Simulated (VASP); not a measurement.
# CeO2 (Fm-3m) in VASP: a series of runs

The runs below take CeO2 through single point, with r2SCAN.

Everything below comes from runs of VASP 6.6.1. Logs are shortened: lines on timing, memory, paths and dates and some standing lists are left out, and cuts for length are marked.

## 1. The cell of the first run

The structure is cubic, space group Fm-3m (No. 225). Conventional cell: a = 5.431 Å, b = 5.431 Å, c = 5.431 Å, α = 90.00°, β = 90.00°, γ = 90.00°. Ce (site symmetry m-3m) has 8 O at 2.35 Å within 3.1 Å. Within 3.1 Å of O (site symmetry -43m) lie 4 Ce at 2.35 Å and 6 O at 2.72 Å.

## 2. Single point, r2SCAN (13.35 Å³/atom)

POSCAR

```
CeO2
1.0
    0.0000000000      2.7153608423      2.7153608423
    2.7153608423      0.0000000000      2.7153608423
    2.7153608423      2.7153608423      0.0000000000
Ce O
1 2
Direct
    0.0000000000      0.0000000000      0.0000000000
    0.2500000000      0.2500000000      0.2500000000
    0.7500000000      0.7500000000      0.7500000000
```

INCAR.step1

```
SYSTEM = CeO2
ALGO = Normal
EDIFF = 1E-5
ENCUT = 800
GGA = PE
GGA_COMPAT = .False.
ISMEAR = 0
LASPH = .True.
LCHARG = .False.
LMAXMIX = 6
LREAL = .False.
LWAVE = .True.
NBANDS = 19
NELM = 200
PREC = Accurate
SIGMA = 0.05
```

INCAR.step2

```
SYSTEM = CeO2
ALGO = Normal
EDIFF = 1E-6
ENCUT = 800
GGA_COMPAT = .False.
ISIF = 2
ISMEAR = 0
ISTART = 1
LASPH = .True.
LCHARG = .False.
LMAXMIX = 6
LMIXTAU = .True.
LREAL = .False.
LWAVE = .False.
METAGGA = R2SCAN
NBANDS = 19
NELM = 200
PREC = Accurate
SIGMA = 0.05
```

KPOINTS

```
k-points
0
Gamma
  8 8 8
  0 0 0
```

Potentials or basis: VASP PAW PBE potentials, release 64 (Ce, O).

On the command line:

```console
$ cat potpaw_PBE.64/Ce/POTCAR potpaw_PBE.64/O/POTCAR > POTCAR
$ cp INCAR.step1 INCAR
$ mpirun -np 1 vasp_std > vasp.out
$ cp INCAR.step2 INCAR
$ mpirun -np 1 vasp_std > vasp.out
```

OUTCAR:

```text
SYSTEM = CeO2
   EDIFF = 1E-6
   ENCUT = 800
   ISIF = 2
   ISMEAR = 0
   ISTART = 1
   LASPH = .True.
   LREAL = .False.
   METAGGA = R2SCAN
   NELM = 200
   PREC = Accurate

 ion  position               nearest neighbor table
   1  0.000  0.000  0.000-   3 2.35   3 2.35   3 2.35   2 2.35   3 2.35   2 2.35   2 2.35   2 2.35

   2  0.250  0.250  0.250-   1 2.35   1 2.35   1 2.35   1 2.35
   3  0.750  0.750  0.750-   1 2.35   1 2.35   1 2.35   1 2.35

  LATTYP: Found a face centered cubic cell.
 ALAT       =     5.4307216846

  Lattice vectors:

 A1 = (   0.0000000000,   2.7153608423,   2.7153608423)
 A2 = (   2.7153608423,   0.0000000000,   2.7153608423)
 A3 = (   2.7153608423,   2.7153608423,   0.0000000000)

Analysis of symmetry for initial positions (statically):
=====================================================================
 Subroutine PRICEL returns:
 Original cell was already a primitive cell.

 Routine SETGRP: Setting up the symmetry group for a
 face centered cubic supercell.

 Subroutine GETGRP returns: Found 48 space group operations
 (whereof 48 operations were pure point group operations)
 out of a pool of 48 trial point group operations.

The static configuration has the point symmetry O_h .

Analysis of symmetry for dynamics (positions and initial velocities):
=====================================================================
 Subroutine PRICEL returns:
 Original cell was already a primitive cell.

 Routine SETGRP: Setting up the symmetry group for a
 face centered cubic supercell.

 Subroutine GETGRP returns: Found 48 space group operations
 (whereof 48 operations were pure point group operations)
 out of a pool of 48 trial point group operations.

The dynamic configuration has the point symmetry O_h .

 Subroutine INISYM returns: Found 48 space group operations
 (whereof 48 operations are pure point group operations),
 and found     1 'primitive' translations

----------------------------------------------------------------------------------------

                                     Primitive cell

  volume of cell :      40.0417

  direct lattice vectors                    reciprocal lattice vectors
[... 83 lines left out ...]
   ISPIN  =      1    spin polarized calculation?
   LNONCOLLINEAR =      F non collinear calculations
   LSORBIT =      F    spin-orbit coupling
   LASPH  =      T    aspherical Exc in radial PAW
   ENCUT  =  800.0 eV  58.80 Ry    7.67 a.u.   8.86  8.86  8.86*2*pi/ulx,y,z
   NELM   =    200;   NELMIN=  2; NELMDL=  0     # of ELM steps
   EDIFF  = 0.1E-05   stopping-criterion for ELM
   LREAL  =      F    real-space projection
   EDIFFG = 0.1E-04   stopping-criterion for IOM
   NSW    =      0    number of steps for IOM
   IBRION =     -1    ionic relax: 0-MD 1-quasi-New 2-CG
   NFREE  =      0    steps in history (QN), initial steepest desc. (CG)
   ISIF   =      2    stress and relaxation
   ISYM   =      2    0-nonsym 1-usesym 2-fastsym
   POTIM  = 0.5000    time-step for ionic-motion
   TEBEG  =    0.0;   TEEND  =   0.0 temperature during run
   PSTRESS=    0.0 pullay stress
   NELECT =      24.0000    total number of electrons
   NUPDOWN=      -1.0000    fix difference up-down
   EMIN   =  10.00;   EMAX   =-10.00  energy-range for DOS
   EFERMI =   0.00;   METHOD = LEGACY
   ISMEAR =     0;   SIGMA  =   0.05  broadening in eV -4-tet -1-fermi 0-gaus
   EFERMI_NEDOS =   21; number of points for ismear=-14 and -15
   IALGO  =     38    algorithm
   IMIX   =      4    mixing-type and parameters
     AMIX     =   0.40;   BMIX     =  1.00
     AMIX_MAG =   1.60;   BMIX_MAG =  1.00
  volume/ion in A,a.u.               =      13.35        90.07
  Fermi-wavevector in a.u.,A,eV,Ry     =   1.380303  2.608394 25.922306  1.905236
  Thomas-Fermi vector in A             =   2.505192
   LORBIT       =      0    0 simple, 1 ext, 2 COOP (PROOUT), +10 PAW based schemes
   METAGGA = R2SCAN    functional components
   LHFCALC =     F    Hartree Fock is set to
   AEXX    =    0.0000 exact exchange contribution
   IVDW    =     0    specifies the selected vdW correction
   LEPSILON=     F    determine dielectric tensor
   LRPA    =     F    only Hartree local field effects (RPA)
 non-spin polarized calculation
 Gauss-broadening in eV      SIGMA  =   0.05
  energy-cutoff  :      800.00
  volume of cell :       40.04
 maximum number of plane-waves:      2085
   NGX = 17   NGY = 17   NGZ = 17

 number of electron      23.9999999 magnetization

 Free energy of the ion-electron system (eV)
  ---------------------------------------------------
  ext. energy  EPLUGINS =         0.00000000
  ---------------------------------------------------
  free energy    TOTEN  =       -54.04521822 eV

  energy without entropy =      -54.04521822  energy(sigma->0) =      -54.04521822

 E-fermi :   5.2430     XC(G=0): -11.9929

 val. band max:        4.9624773031   @ k =  -0.2500   0.2500   0.0000
 cond. band min:       7.1381296151   @ k =   0.5000   0.0000   0.0000
 fundamental gap:      2.1756523120
 Fermi energy:         5.2430318684

 k-point     1 :       0.0000    0.0000    0.0000
  band No.  band energies     occupation
      1     -28.6064      2.00000
      2     -12.3098      2.00000
      3     -11.4135      2.00000
      4     -10.2422      2.00000
      5     -10.2422      2.00000
      6     -10.2422      2.00000
[... 505 lines left out ...]
      6      -8.2894      2.00000
[... 11 lines left out ...]
     18       7.7946      0.00000
     19       8.1524      0.00000

 [... further k-points ...]

------------------------ aborting loop because EDIFF is reached ----------------------------------------

  FORCE on cell =-STRESS in cart. coord.  units (eV):
  Direction    XX          YY          ZZ          XY          YZ          ZX
  --------------------------------------------------------------------------------------
  -------------------------------------------------------------------------------------
  Total        0.1755011      0.1755011      0.1755011      0.0000000      0.0000000     -0.0000000
  in kB        7.0222733      7.0222733      7.0222733      0.0000000      0.0000000     -0.0000000
  external PRESSURE =       7.0222733 kB  Pullay stress =       0.0000000 kB

 VOLUME and BASIS-vectors are now :
 -----------------------------------------------------------------------------
  energy-cutoff  :      800.00
  volume of cell :       40.04
      direct lattice vectors                 reciprocal lattice vectors
     0.000000000  2.715360842  2.715360842    -0.184137589  0.184137589  0.184137589
     2.715360842  0.000000000  2.715360842     0.184137589 -0.184137589  0.184137589
     2.715360842  2.715360842  0.000000000     0.184137589  0.184137589 -0.184137589

 POSITION                                       TOTAL-FORCE (eV/Angst)
 -----------------------------------------------------------------------------------
      0.00000      0.00000      0.00000         0.000000      0.000000     -0.000000
      1.35768      1.35768      1.35768         0.000000      0.000000      0.000000
      4.07304      4.07304      4.07304        -0.000000     -0.000000     -0.000000
 -----------------------------------------------------------------------------------
    total drift:                                0.000000      0.000000      0.000000

  FREE ENERGIE OF THE ION-ELECTRON SYSTEM (eV)
  ---------------------------------------------------
  free  energy   TOTEN  =       -54.0452182163 eV

  energy  without entropy=      -54.0452182163  energy(sigma->0) =      -54.04521822
```

OUTCAR.step1:

```text
SYSTEM = CeO2
   EDIFF = 1E-5
   ENCUT = 800
   GGA = PE
   ISMEAR = 0
   LASPH = .True.
   LREAL = .False.
   NELM = 200
[... 751 lines left out ...]
      0.00000      0.00000      0.00000        -0.000000      0.000000     -0.000000
      1.35768      1.35768      1.35768         0.000000      0.000000     -0.000000
      4.07304      4.07304      4.07304         0.000000     -0.000000      0.000000
 -----------------------------------------------------------------------------------
    total drift:                                0.000000      0.000000      0.000000

  FREE ENERGIE OF THE ION-ELECTRON SYSTEM (eV)
  ---------------------------------------------------
  free  energy   TOTEN  =       -26.2303018529 eV

  energy  without entropy=      -26.2303018529  energy(sigma->0) =      -26.23030185
```

Run time: 2.8 min. Hardware: 1 thread of Intel Xeon (Emerald Rapids), shared host; peak memory 0.26 GiB.

Results:

| Quantity | Value |
| --- | --- |
| Free energy | -54.0452 eV |
| Pressure | 0.7 GPa |
| Band gap on the k mesh | 2.18 eV (least direct gap 2.30 eV) |

Levels at points of the mesh, in eV from the valence-band top:
```tsv
k point	band 8	band 9	band 10	band 11	band 12	band 13	band 14	band 15	band 16	band 17
(0.00, 0.00, 0.00)	-3.89	-3.89	-0.60	-0.60	-0.60	2.59	2.59	2.59	2.74	3.15
(0.50, 0.00, 0.00)	-3.00	-1.31	-1.20	-0.79	-0.79	2.18	2.41	2.41	2.60	3.04
(0.50, 0.50, 0.00)	-1.22	-1.22	-0.81	-0.81	-0.61	2.31	2.33	2.33	2.48	2.88
```

Caveat: the PAW data sets were made with another functional, which shifts forces and pressure a little; spin-orbit coupling is left out, which moves the levels of the heavy elements. Spin polarisation is off, so any magnetic state and its effect on volume and gap are missing.

## 3. Single point, r2SCAN

This run uses another cell than the first one, of 13.60 Å³/atom.

POSCAR

```
CeO2
1.0
    0.0000000000      2.7321199119      2.7321199119
    2.7321199119      0.0000000000      2.7321199119
    2.7321199119      2.7321199119      0.0000000000
Ce O
1 2
Direct
    0.0000000000      0.0000000000      0.0000000000
    0.2500000000      0.2500000000      0.2500000000
    0.7500000000      0.7500000000      0.7500000000
```

INCAR.step1

```
ALGO     = Normal         # electronic algorithm
EDIFF    = 1E-5           # SCF threshold, eV
ENCUT    = 800            # plane-wave cutoff, eV
GGA      = PE             # functional
GGA_COMPAT= F            
ISMEAR   = 0              # smearing method
LASPH    = T              # aspherical terms in the spheres
LCHARG   = F              # write CHGCAR
LMAXMIX  = 6              # l up to which the mixer works
LREAL    = F              # projectors in reciprocal space
LWAVE    = T              # write WAVECAR
NBANDS   = 19             # bands
NELM     = 200            # most SCF steps
PREC     = Accurate       # precision mode
SIGMA    = 0.05           # smearing width, eV
```

INCAR.step2

```
ALGO     = Normal         # electronic algorithm
EDIFF    = 1E-6           # SCF threshold, eV
ENCUT    = 800            # plane-wave cutoff, eV
GGA_COMPAT= F            
ISIF     = 2              # what is computed and relaxed
ISMEAR   = 0              # smearing method
ISTART   = 1            
LASPH    = T              # aspherical terms in the spheres
LCHARG   = F              # write CHGCAR
LMAXMIX  = 6              # l up to which the mixer works
LMIXTAU  = T            
LREAL    = F              # projectors in reciprocal space
LWAVE    = F              # write WAVECAR
METAGGA  = R2SCAN         # meta-GGA
NBANDS   = 19             # bands
NELM     = 200            # most SCF steps
PREC     = Accurate       # precision mode
SIGMA    = 0.05           # smearing width, eV
```

KPOINTS

```
k-points
0
Gamma
  8 8 8
```

Potentials or basis: VASP PAW PBE potentials, release 64 (Ce, O).

On the command line:

```console
$ cat potpaw_PBE.64/Ce/POTCAR potpaw_PBE.64/O/POTCAR > POTCAR
$ cp INCAR.step1 INCAR
$ mpirun -np 1 vasp_std > vasp.out
$ cp INCAR.step2 INCAR
$ mpirun -np 1 vasp_std > vasp.out
```

Run time: 4 min. Hardware: 1 thread of Intel Xeon 8481C, shared host; peak memory 0.26 GiB.

Results (log left out):

- Free energy: -54.0409 eV
- Pressure: -2.8 GPa
- Band gap on the k mesh: 2.12 eV (least direct gap 2.24 eV)

Levels at points of the mesh, in eV from the valence-band top:
| k point | band 9 | band 10 | band 11 | band 12 | band 13 | band 14 | band 15 | band 16 |
| --- | --- | --- | --- | --- | --- | --- | --- | --- |
| (0.00, 0.00, 0.00) | -3.78 | -0.57 | -0.57 | -0.57 | 2.51 | 2.51 | 2.51 | 2.65 |
| (0.50, 0.00, 0.00) | -1.29 | -1.18 | -0.78 | -0.78 | 2.12 | 2.34 | 2.34 | 2.52 |
| (0.50, 0.50, 0.00) | -1.22 | -0.77 | -0.77 | -0.58 | 2.25 | 2.26 | 2.26 | 2.40 |

Caveat: the PAW data sets were made with another functional, which shifts forces and pressure a little; spin-orbit coupling is left out, which moves the levels of the heavy elements. A k mesh can miss the band edges.
